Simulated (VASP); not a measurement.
A run of VASP 6.6.1 is set up as follows.

POSCAR

```
Mg3Sb2
1.0
    4.6274368983      0.0000000000      0.0000000000
   -2.3137184492      4.0074779083      0.0000000000
    0.0000000000      0.0000000000      7.3416421904
Sb Mg
2 3
Direct
    0.3333333333      0.6666666667      0.2297789779
    0.6666666667      0.3333333333      0.7702210221
    0.0000000000      0.0000000000      0.0000000000
    0.3333333333      0.6666666667      0.6338146653
    0.6666666667      0.3333333333      0.3661853347
```

File INCAR.step1:

```
  PREC = Accurate
  ENCUT = 660
  ISMEAR = 0
  SIGMA = 0.05
  LREAL = False
  LASPH = True
  NELM = 120
  GGA = PE
  ALGO = Normal
  EDIFF = 1E-5
  LWAVE = True
  LCHARG = False
  GGA_COMPAT = False
  IBRION = 2
  ISIF = 3
  EDIFFG = -0.005
  NELMIN = 4
  NSW = 100
```

INCAR.step2

```
  PREC = Accurate
  ENCUT = 660
  EDIFF = 1E-7
  ISMEAR = 0
  SIGMA = 0.05
  LREAL = False
  LASPH = True
  NELM = 120
  ALGO = Normal
  ISIF = 4
  LWAVE = False
  LCHARG = False
  METAGGA = R2SCAN
  LMIXTAU = True
  IBRION = 2
  NSW = 60
  EDIFFG = -0.01
  ISTART = 1
  GGA_COMPAT = False
  NELMIN = 4
```

The input KPOINTS:

```
Automatic mesh
0
Gamma
  6 6 4
```

Potentials or basis: VASP PAW PBE potentials, release 64 (Sb, Mg).

Launch:

```bash
$ cat potpaw_PBE.64/Sb/POTCAR potpaw_PBE.64/Mg/POTCAR > POTCAR
$ cp INCAR.step1 INCAR
$ mpirun -np 1 vasp_std > vasp.out
$ cp INCAR.step2 INCAR
$ mpirun -np 1 vasp_std > vasp.out
```

Q: Predict the band gap on the k mesh.

A: 0.61 eV (least direct gap 1.59 eV).

Final structure:
```
Sb Mg
1.0
     4.62345    0.00000    0.00000
    -2.31173    4.00403    0.00000
     0.00000    0.00000    7.35430
Sb Mg
2 3
Direct
  0.33333 0.66667 0.23053
  0.66667 0.33333 0.76947
  0.00000 0.00000 0.00000
  0.33333 0.66667 0.63379
  0.66667 0.33333 0.36621
```

Caveat: semilocal functionals underestimate gaps, and a narrow one can read as zero; spin-orbit coupling is left out, which moves the levels of the heavy elements. A k mesh can miss the band edges.

Time and hardware: the r2SCAN cell relaxation behind this (5 atoms in its input) took 17 min on one MPI rank of virtual AMD Turin. The host was shared with other jobs, which can slow a run.
